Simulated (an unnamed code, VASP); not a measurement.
**One calculation of CuO, two programs**

Contents of INCAR:

```
SYSTEM = CuO
PREC     = Accurate       ! precision mode
ENCUT    = 820            ! plane-wave cutoff, eV
EDIFF    = 1E-6           ! SCF threshold, eV
ISMEAR   = -1             ! smearing method
SIGMA    = 0.05           ! smearing width, eV
LREAL    = .FALSE.        ! projectors in reciprocal space
LASPH    = .TRUE.         ! aspherical terms in the spheres
NELM     = 120            ! most SCF steps
ALGO     = Normal         ! electronic algorithm
ISIF     = 2              ! what is computed and relaxed
LWAVE    = .FALSE.        ! write WAVECAR
LCHARG   = .FALSE.        ! write CHGCAR
NBANDS   = 33             ! bands
GGA_COMPAT= .FALSE.
```

File KPOINTS:

```
regular mesh
0
G
  10 10 5
  0 0 0
```

The input POSCAR:

```
CuO
1.0
    2.2940437287     -1.6763657078      0.0000000000
    2.2940437287      1.6763657078      0.0000000000
   -0.8326750593      0.0000000000      4.9546185987
Cu O
2 2
Direct
    0.5000000000      0.0000000000      0.5000000000
    0.0000000000      0.5000000000      0.0000000000
    0.4184000000      0.5816000000      0.7500000000
    0.5816000000      0.4184000000      0.2500000000
```

The input input.yaml:

```yaml
crystal:
  lattice:
    - [2.2940437287, -1.6763657078, 0.0]
    - [2.2940437287, 1.6763657078, 0.0]
    - [-0.8326750593, 0.0, 4.9546185987]
  atoms:
    - { symbol: Cu, position: [0.5, 0.0, 0.5] }
    - { symbol: Cu, position: [0.0, 0.5, 0.0] }
    - { symbol: O, position: [0.4184, 0.5816, 0.75] }
    - { symbol: O, position: [0.5816, 0.4184, 0.25] }
hamiltonian:
  xc: lda
  pseudopotentials: { kind: paw }
kpoints:
  mp_grid: { grid: [10, 10, 5] }
scf:
  occupations: { method: fermi_dirac, width: 0.05 }
output:
  forces: true
  stress: true
  eigenvalues: true
  write_density: true
  write_potential: true
  elf: true
  volumetric_format: npy
```

Alike in both runs: task single point; functional LDA; k mesh 10 × 10 × 5; occupations fermi-dirac, width 0.05 eV; no spin polarisation.

```csv
,VASP,unnamed code
version,VASP 6.6.1,unnamed code
potentials or method,"VASP PAW LDA potentials, release 64 (Cu_sv_GW, O)",unnamed-code PAW
plane-wave cutoff (eV),820,420
valence electrons in the cell,50,50
```

VASP gave:

| Item | Value |
| --- | --- |
| gap on the k mesh at the Fermi level (eV) | none |
| pressure (GPa) | 2.0 |
| traceless stress, the component that is largest in VASP (GPa) | -1.36 |
| rms of the force components (eV/Å) | 0.098 |

Task: What did the unnamed code give for the same quantities?

Result: gap on the k mesh at the Fermi level (eV): none; pressure (GPa): 2.1; traceless stress, the component that is largest in VASP (GPa): -1.32; rms of the force components (eV/Å): 0.111.

LDA's correlation is that of Perdew and Zunger in VASP and of Perdew and Wang (1992) in the unnamed code. Atom by atom the forces differ by 0.014 eV/Å (rms over components). A gap of «none» marks a metal or a gap that the smearing closes.

Cost of the runs:

- unnamed code: 6.5 s of wall time on 2 threads of an Arm Neoverse V1, started by `dft run input.yaml --threads 2 --pin off --max-ram 5632MiB --backend cpu --events-out ev --progress --plain --runs-dir out`.

Each time is that of a single run on a shared host, so it is rough. A time includes anything else that the run computed. The unnamed code was a development build.
